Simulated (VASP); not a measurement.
# Ba (R-3m) in VASP: a series of runs

Ba is run at these levels: PBE; tasks: single point.

Program: VASP 6.6.1. These are calculated values, not measurements. Logs are shortened: lines on timing, memory, paths and dates and some standing lists are left out, and cuts for length are marked.

**1. The cell of the first run**

It takes space group R-3m (No. 166, trigonal). Conventional cell: a = 5.949 Å, b = 5.949 Å, c = 6.193 Å, α = 90.00°, β = 90.00°, γ = 120.00°. Within 5.4 Å of Ba (site symmetry -3m) lie 12 Ba at 4.01 to 5.37 Å.

**2. Single point, PBE**

The input, INCAR:

```
ALGO     = Fast           # electronic algorithm
EDIFF    = 1E-6           # SCF threshold, eV
ENCUT    = 520            # plane-wave cutoff, eV
GGA      = PE             # functional
ISIF     = 2              # what is computed and relaxed
ISMEAR   = 0              # smearing method
LASPH    = T              # aspherical terms in the spheres
LCHARG   = F              # write CHGCAR
LREAL    = F              # projectors in reciprocal space
LWAVE    = F              # write WAVECAR
NBANDS   = 11             # bands
NELM     = 60             # most SCF steps
PREC     = Accurate       # precision mode
SIGMA    = 0.15           # smearing width, eV
```

The input, KPOINTS:

```
k-points
0
Gamma
  18 18 18
```

The input, POSCAR:

```
Ba
1.0
   -1.6124260157      2.5939027210      2.5939027210
    2.5939027210     -1.6124260157      2.5939027210
    2.5939027210      2.5939027210     -1.6124260157
Ba
1
Direct
    0.0000000000      0.0000000000      0.0000000000
```

Potentials or basis: VASP PAW PBE potentials, release 64 (Ba_sv).

Run with:

```bash
cat potpaw_PBE.64/Ba_sv/POTCAR > POTCAR
mpirun -np 1 vasp_std > vasp.out
```

OUTCAR:

```text
EDIFF = 1E-6
   ENCUT = 520
   GGA = PE
   ISIF = 2
   ISMEAR = 0
   LASPH = T
   LREAL = F
   NELM = 60
   PREC = Accurate

 ion  position               nearest neighbor table
   1  0.000  0.000  0.000-

  LATTYP: Found a trigonal (rhomboedric) cell.
 ALAT       =     4.0070662969
 COS(alpha) =    -0.1019283746

  Lattice vectors:

 A1 = (  -1.6124260157,   2.5939027210,   2.5939027210)
 A2 = (   2.5939027210,  -1.6124260157,   2.5939027210)
 A3 = (   2.5939027210,   2.5939027210,  -1.6124260157)

Analysis of symmetry for initial positions (statically):
=====================================================================
 Subroutine PRICEL returns:
 Original cell was already a primitive cell.

 Routine SETGRP: Setting up the symmetry group for a
 trigonal (rhombohedral) supercell.

 Subroutine GETGRP returns: Found 12 space group operations
 (whereof 12 operations were pure point group operations)
 out of a pool of 12 trial point group operations.

The static configuration has the point symmetry D_3d.

Analysis of symmetry for dynamics (positions and initial velocities):
=====================================================================
 Subroutine PRICEL returns:
 Original cell was already a primitive cell.

 Routine SETGRP: Setting up the symmetry group for a
 trigonal (rhombohedral) supercell.

 Subroutine GETGRP returns: Found 12 space group operations
 (whereof 12 operations were pure point group operations)
 out of a pool of 12 trial point group operations.

The dynamic configuration has the point symmetry D_3d.

 Subroutine INISYM returns: Found 12 space group operations
 (whereof 12 operations are pure point group operations),
 and found     1 'primitive' translations

----------------------------------------------------------------------------------------

                                     Primitive cell

  volume of cell :      63.2599

  direct lattice vectors                    reciprocal lattice vectors
    -1.612426016  2.593902721  2.593902721    -0.065261139  0.172475867  0.172475867
     2.593902721 -1.612426016  2.593902721     0.172475867 -0.065261139  0.172475867
     2.593902721  2.593902721 -1.612426016     0.172475867  0.172475867 -0.065261139

  length of vectors
     4.007066297  4.007066297  4.007066297     0.252497259  0.252497259  0.252497259

  position of ions in fractional coordinates (direct lattice)
     0.000000000  0.000000000  0.000000000

  ion indices of the primitive-cell ions
   primitive index   ion index
                 1           1

----------------------------------------------------------------------------------------

 KPOINTS: k-points

Automatic generation of k-mesh.
 Grid dimensions read from file:
 generate k-points for:   18   18   18

 Generating k-lattice:

  Cartesian coordinates                     Fractional coordinates (reciprocal lattice)
    -0.003625619  0.009581993  0.009581993     0.055555556  0.000000000  0.000000000
     0.009581993 -0.003625619  0.009581993     0.000000000  0.055555556  0.000000000
     0.009581993  0.009581993 -0.003625619     0.000000000  0.000000000  0.055555556

  Length of vectors
     0.014027625  0.014027625  0.014027625

  Shift w.r.t. Gamma in fractional coordinates (k-lattice)
     0.000000000  0.000000000  0.000000000

 Subroutine IBZKPT returns following result:
 ===========================================

 Found    580 irreducible k-points:

 Following reciprocal coordinates:
            Coordinates               Weight
  0.000000  0.000000  0.000000      1.000000
  0.055556  0.000000  0.000000      6.000000
  0.111111  0.000000  0.000000      6.000000
  0.166667  0.000000  0.000000      6.000000
  0.222222  0.000000  0.000000      6.000000
  0.277778 -0.000000 -0.000000      6.000000
[... 16 lines left out ...]
 -0.277778  0.055556  0.000000     12.000000
 -0.222222  0.055556 -0.000000     12.000000
 [... further k-points ...]
   k-points           NKPTS =    580   k-points in BZ     NKDIM =    580   number of bands    NBANDS=     11
   number of dos      NEDOS =    301   number of ions     NIONS =      1
   total plane-waves  NPLWV =  27000
   dimension x,y,z NGX =    30 NGY =   30 NGZ =   30
   dimension x,y,z NGXF=    60 NGYF=   60 NGZF=   60
   ions per type =               1
   NGX,Y,Z   is equivalent  to a cutoff of  12.45, 12.45, 12.45 a.u.
   NGXF,Y,Z  is equivalent  to a cutoff of  24.89, 24.89, 24.89 a.u.
 SYSTEM =  unknown system
   PREC   = accura    normal or accurate (medium, high low for compatibility)
   ISTART =      0    job   : 0-new  1-cont  2-samecut
   ICHARG =      2    charge: 1-file 2-atom 10-const
   ISPIN  =      1    spin polarized calculation?
   LNONCOLLINEAR =      F non collinear calculations
   LSORBIT =      F    spin-orbit coupling
   LASPH  =      T    aspherical Exc in radial PAW
   ENCUT  =  520.0 eV  38.22 Ry    6.18 a.u.   7.45  7.45  7.45*2*pi/ulx,y,z
   NELM   =     60;   NELMIN=  2; NELMDL= -5     # of ELM steps
   EDIFF  = 0.1E-05   stopping-criterion for ELM
   LREAL  =      F    real-space projection
   EDIFFG = 0.1E-04   stopping-criterion for IOM
   NSW    =      0    number of steps for IOM
   IBRION =     -1    ionic relax: 0-MD 1-quasi-New 2-CG
   NFREE  =      0    steps in history (QN), initial steepest desc. (CG)
   ISIF   =      2    stress and relaxation
   ISYM   =      2    0-nonsym 1-usesym 2-fastsym
   POTIM  = 0.5000    time-step for ionic-motion
   TEBEG  =    0.0;   TEEND  =   0.0 temperature during run
   PSTRESS=    0.0 pullay stress
   NELECT =      10.0000    total number of electrons
   NUPDOWN=      -1.0000    fix difference up-down
   EMIN   =  10.00;   EMAX   =-10.00  energy-range for DOS
   EFERMI =   0.00;   METHOD = LEGACY
   ISMEAR =     0;   SIGMA  =   0.15  broadening in eV -4-tet -1-fermi 0-gaus
   EFERMI_NEDOS =   21; number of points for ismear=-14 and -15
   IALGO  =     68    algorithm
   IMIX   =      4    mixing-type and parameters
     AMIX     =   0.40;   BMIX     =  1.00
     AMIX_MAG =   1.60;   BMIX_MAG =  1.00
  volume/ion in A,a.u.               =      63.26       426.90
  Fermi-wavevector in a.u.,A,eV,Ry     =   0.885181  1.672749 10.660777  0.783545
  Thomas-Fermi vector in A             =   2.006180
   LORBIT       =      0    0 simple, 1 ext, 2 COOP (PROOUT), +10 PAW based schemes
   GGA     = PE    functional components
   LHFCALC =     F    Hartree Fock is set to
   AEXX    =    0.0000 exact exchange contribution
   IVDW    =     0    specifies the selected vdW correction
   LEPSILON=     F    determine dielectric tensor
   LRPA    =     F    only Hartree local field effects (RPA)
 non-spin polarized calculation
 RMM-DIIS sequential band-by-band and
 Gauss-broadening in eV      SIGMA  =   0.15
  energy-cutoff  :      520.00
  volume of cell :       63.26
 maximum number of plane-waves:      1718
 NGX is ok and might be reduce to    30

 number of electron      10.0000000 magnetization

 Free energy of the ion-electron system (eV)
  ---------------------------------------------------
  ext. energy  EPLUGINS =         0.00000000
  ---------------------------------------------------
  free energy    TOTEN  =        -1.63451019 eV

  energy without entropy =       -1.62601024  energy(sigma->0) =       -1.63026021

 E-fermi :   1.5502     XC(G=0):  -7.3804

 val. band max:        1.5485137221   @ k =  -0.2222   0.5000   0.1111
 cond. band min:       1.5504651256   @ k =  -0.2222   0.5000   0.1667
 fundamental gap:      0.0019514035
 Fermi energy:         1.5502064085

 k-point     1 :       0.0000    0.0000    0.0000
  band No.  band energies     occupation
      1     -27.5858      2.00000
      2     -12.4741      2.00000
      3     -12.4442      2.00000
      4     -12.4442      2.00000
      5      -1.0219      2.00000
      6       1.7555      0.05297
      7       1.7555      0.05297
      8       5.9188      0.00000
      9       6.1484      0.00000
     10       6.1484      0.00000
     11       8.5556      0.00000

 k-point     2 :       0.0556    0.0000    0.0000
  band No.  band energies     occupation
      1     -27.5843      2.00000
      2     -12.4833      2.00000
      3     -12.4543      2.00000
      4     -12.4426      2.00000
      5      -0.9756      2.00000
      6       1.7681      0.03995
      7       1.7970      0.01998
      8       5.8343      0.00000
      9       6.0414      0.00000
     10       6.1223      0.00000
     11       8.6232      0.00000

 k-point     3 :       0.1111    0.0000    0.0000
  band No.  band energies     occupation
      1     -27.5799      2.00000
      2     -12.5357      2.00000
      3     -12.4567      2.00000
      4     -12.4381      2.00000
      5      -0.8418      2.00000
      6       1.8047      0.01644
      7       1.9158      0.00057
      8       5.5831      0.00000
      9       5.7793      0.00000
     10       6.1159      0.00000
     11       8.4628      0.00000

 k-point     4 :       0.1667    0.0000    0.0000
  band No.  band energies     occupation
      1     -27.5732      2.00000
      2     -12.6235      2.00000
      3     -12.4509      2.00000
      4     -12.4312      2.00000
      5      -0.6348      2.00000
      6       1.8612      0.00337
      7       2.0916      0.00000
      8       5.2737      0.00000
      9       5.4602      0.00000
     10       6.1396      0.00000
     11       8.0352      0.00000
[... 239 lines left out ...]
 k-point    22 :      -0.3333    0.0556   -0.0000
  band No.  band energies     occupation
      1     -27.5465      2.00000
      2     -12.9352      2.00000
      3     -12.4356      2.00000
      4     -12.4097      2.00000
      5       0.2358      2.00000
      6       2.1260      0.00000
      7       2.4427      0.00000
      8       4.4834      0.00000
      9       4.6502      0.00000
     10       6.1740      0.00000
     11       7.3599      0.00000

 k-point    23 :      -0.2778    0.0556    0.0000
  band No.  band energies     occupation
      1     -27.5548      2.00000
      2     -12.8348      2.00000
      3     -12.4443      2.00000
      4     -12.4183      2.00000
      5      -0.0701      2.00000
      6       2.0540      0.00000
      7       2.4405      0.00000
      8       4.5569      0.00000
      9       4.8350      0.00000
     10       6.1266      0.00000
     11       7.4942      0.00000

 k-point    24 :      -0.2222    0.0556   -0.0000
  band No.  band energies     occupation
      1     -27.5636      2.00000
      2     -12.7251      2.00000
      3     -12.4539      2.00000
      4     -12.4274      2.00000
      5      -0.3609      2.00000
      6       1.9750      0.00006
      7       2.3224      0.00000
      8       4.7143      0.00000
      9       5.0917      0.00000
     10       6.0789      0.00000
     11       7.8639      0.00000

 [... further k-points ...]

------------------------ aborting loop because EDIFF is reached ----------------------------------------

  FORCE on cell =-STRESS in cart. coord.  units (eV):
  Direction    XX          YY          ZZ          XY          YZ          ZX
  --------------------------------------------------------------------------------------
  -------------------------------------------------------------------------------------
  Total       -0.0325987     -0.0325987     -0.0325987     -0.1859376     -0.1859376     -0.1859376
  in kB       -0.8256250     -0.8256250     -0.8256250     -4.7092236     -4.7092236     -4.7092236
  external PRESSURE =      -0.8256250 kB  Pullay stress =       0.0000000 kB

 VOLUME and BASIS-vectors are now :
 -----------------------------------------------------------------------------
  energy-cutoff  :      520.00
  volume of cell :       63.26
      direct lattice vectors                 reciprocal lattice vectors
    -1.612426016  2.593902721  2.593902721    -0.065261139  0.172475867  0.172475867
     2.593902721 -1.612426016  2.593902721     0.172475867 -0.065261139  0.172475867
     2.593902721  2.593902721 -1.612426016     0.172475867  0.172475867 -0.065261139

 POSITION                                       TOTAL-FORCE (eV/Angst)
 -----------------------------------------------------------------------------------
      0.00000      0.00000      0.00000         0.000000      0.000000      0.000000
 -----------------------------------------------------------------------------------
    total drift:                               -0.000000     -0.000000      0.000000

  FREE ENERGIE OF THE ION-ELECTRON SYSTEM (eV)
  ---------------------------------------------------
  free  energy   TOTEN  =        -1.6345101853 eV

  energy  without entropy=       -1.6260102354  energy(sigma->0) =       -1.63026021
```

Wall time 2 min (1 thread of Intel Xeon 6975P-C (Granite Rapids), shared host); peak memory 0.48 GiB.

What came out:

```
Free energy            : -1.6345 eV
Pressure               : -0.1 GPa
Band gap on the k mesh : zero (bands 5 and 6 overlap by 0.46 eV)
```

Levels at points of the mesh, in eV from the Fermi level:
```tsv
k point	band 3	band 4	band 5	band 6	band 7	band 8
(0.00, 0.00, 0.00)	-13.99	-13.99	-2.57	0.21	0.21	4.37
(0.50, 0.00, 0.00)	-13.96	-13.94	-0.75	0.62	0.77	2.71
(0.50, 0.50, 0.00)	-14.48	-13.90	-0.89	0.60	2.75	2.97
(0.50, 0.50, 0.50)	-14.52	-14.35	-0.25	-0.25	0.73	3.90
```

Caveat: spin-orbit coupling is left out, which moves the levels of the heavy elements.

**3. Single point, PBE**

The input, INCAR:

```
  PREC = Accurate
  ENCUT = 520
  EDIFF = 1E-6
  ISMEAR = 0
  SIGMA = 0.15
  LREAL = False
  LASPH = True
  NELM = 80
  ALGO = Fast
  ISIF = 2
  LWAVE = False
  LCHARG = True
  GGA = PE
  LELF = True
  LVHAR = True
  NBANDS = 11
```

The input, KPOINTS:

```
Automatic mesh
0
Gamma
  18 18 18
```

The input, POSCAR:

```
Ba
1.0
   -2.6315542474      2.5115485162      2.5115485162
    2.5115485162     -2.6315542474      2.5115485162
    2.5115485162      2.5115485162     -2.6315542474
Ba
1
Direct
    0.0000000000      0.0000000000      0.0000000000
```

Potentials or basis: VASP PAW PBE potentials, release 64 (Ba_sv).

Run with:

```bash
cat potpaw_PBE.64/Ba_sv/POTCAR > POTCAR
mpirun -np 1 vasp_std > vasp.out
```

It took 2.3 min on 1 thread of Intel Xeon 6975P-C (Granite Rapids), shared host; peak memory 0.52 GiB.

Results (log left out):

```
Free energy            : -1.8993 eV
Pressure               : 0.1 GPa
Band gap on the k mesh : zero (bands 5 and 6 overlap by 0.94 eV)
```

Stress tensor (GPa, compression positive):
```
0.07 0.56 0.56
0.56 0.07 0.56
0.56 0.56 0.07
```

Levels at points of the mesh, in eV from the Fermi level:
| k point | band 1 | band 2 | band 3 | band 4 | band 5 | band 6 | band 7 | band 8 | band 9 | band 10 |
| --- | --- | --- | --- | --- | --- | --- | --- | --- | --- | --- |
| (0.00, 0.00, 0.00) | -28.90 | -13.87 | -13.87 | -13.80 | -2.74 | 1.47 | 1.94 | 1.94 | 3.31 | 3.31 |
| (0.50, 0.00, 0.00) | -28.84 | -14.36 | -14.01 | -13.86 | -0.85 | 0.73 | 1.41 | 3.04 | 3.55 | 5.20 |
| (0.50, 0.50, 0.00) | -28.86 | -14.28 | -13.97 | -13.82 | -0.92 | 0.63 | 1.09 | 3.40 | 3.97 | 5.06 |
| (0.50, 0.50, 0.50) | -28.82 | -14.27 | -14.12 | -14.12 | -0.54 | -0.54 | 4.25 | 4.25 | 4.48 | 4.48 |

Caveat: spin-orbit coupling is left out, which moves the levels of the heavy elements.
